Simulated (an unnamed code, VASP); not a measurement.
## Na2IF in VASP and in the unnamed code

```
CELL_PARAMETERS angstrom
1.99371 1.15107 6.53314
-1.99371 1.15107 6.53314
0.00000 -2.30214 6.53314
ATOMIC_POSITIONS crystal
F 0.00000 0.00000 0.00000
I 0.50000 0.50000 0.50000
Na 0.27134 0.27134 0.27134
Na 0.72866 0.72866 0.72866
```

Alike in both runs: task single point; functional PBE; k mesh 6 × 6 × 6; no spin polarisation.

|  | VASP | unnamed code |
| --- | --- | --- |
| version | VASP 6.6.1 | unnamed code |
| potentials or method | VASP PAW PBE potentials, release 64 (F, I, Na_pv) | plane waves, PAW |
| plane-wave cutoff (eV) | 520 | 420 |
| occupations | gaussian, width 0.01 eV | fixed |
| valence electrons in the cell | 28 | 42 |

VASP gave:

| Item | Value |
| --- | --- |
| gap on the k mesh at the Fermi level (eV) | 1.90 |
| pressure (GPa) | 0.8 |
| rms of the force components (eV/Å) | 0.019 |

What did the unnamed code give for the same quantities?

gap on the k mesh at the Fermi level (eV): 1.91; pressure (GPa): 0.8; rms of the force components (eV/Å): 0.018.

Atom by atom the forces differ by 0.001 eV/Å (rms over components). VASP's potentials hold 28 valence electrons a cell and the unnamed code's 42, so a difference there can come from the potentials and not from the codes.

Neither program's run includes spin-orbit coupling.

Cost of the runs:

- unnamed code: 2 s of wall time on 2 threads of an Arm Neoverse V2, started by `dft run input.yaml --threads 2 --pin off --max-ram 2764MiB --backend cpu --events-out ev --progress --plain --runs-dir out`.

Each run was timed once on a host shared with other jobs, which can slow it. A time includes anything else that the run computed. The unnamed code was a development build. These times show the scale of the cost.
